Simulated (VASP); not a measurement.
Write the native input for VASP 6.6.1 that does the following.

```yaml
Task: relaxation of shape and atoms at fixed volume
Functional: PBEsol
Potentials_or_basis: VASP PAW PBE potentials, release 64 (Al, Cr_pv, C)
Cutoff: 600 eV
k_mesh: 12 × 12 × 4
Occupations: gaussian, width 0.1 eV
Spin: no spin polarisation
Dipole_correction: no
Further_INCAR_settings: ALGO = Fast; EDIFF = 1e-07; IBRION = 2; EDIFFG = -0.01; NSW = 50; ISIF = 4
```

The structure of AlCr2C lies in POSCAR:

```
AlCr2C
1.0
    2.9044061516      0.0000000000      0.0000000000
   -1.4522030758      2.5152895102      0.0000000000
    0.0000000000      0.0000000000     12.9891564059
Al Cr C
2 4 2
Direct
    0.6666666667      0.3333333333      0.2500000000
    0.3333333333      0.6666666667      0.7500000000
    0.3333333333      0.6666666667      0.4179121310
    0.6666666667      0.3333333333      0.9179121310
    0.6666666667      0.3333333333      0.5820878690
    0.3333333333      0.6666666667      0.0820878690
    0.0000000000      0.0000000000      0.5000000000
    0.0000000000      0.0000000000      0.0000000000
```

These files were run (other wordings do the same):

INCAR

```
PREC = Accurate
ENCUT = 600
EDIFF = 1E-7
ISMEAR = 0
SIGMA = 0.1
LREAL = False
LASPH = True
NELM = 100
ALGO = Fast
ISIF = 4
LWAVE = False
LCHARG = False
GGA = PS
IBRION = 2
NSW = 50
EDIFFG = -0.01
```

KPOINTS

```
Automatic mesh
0
Gamma
  12 12 4
```

Potentials or basis: VASP PAW PBE potentials, release 64 (Al, Cr_pv, C).

The run is started by

```sh
$ cat potpaw_PBE.64/Al/POTCAR potpaw_PBE.64/Cr_pv/POTCAR potpaw_PBE.64/C/POTCAR > POTCAR
$ mpirun -np 1 vasp_std > vasp.out
```

It gave:

The energy gained by relaxing is 1.8 meV/atom, the ionic steps are 4 and the pressure after relaxing is -15.5 GPa. The band gap on the k mesh is zero (bands 31 and 32 overlap by 0.83 eV).

Caveat: the PAW data sets were made with another functional, which shifts forces and pressure a little; the run has no spin polarisation.

Wall time 16 min on 1 thread of Oxide Virtual Turin-like Processor, on a shared host, peak memory 0.36 GiB.
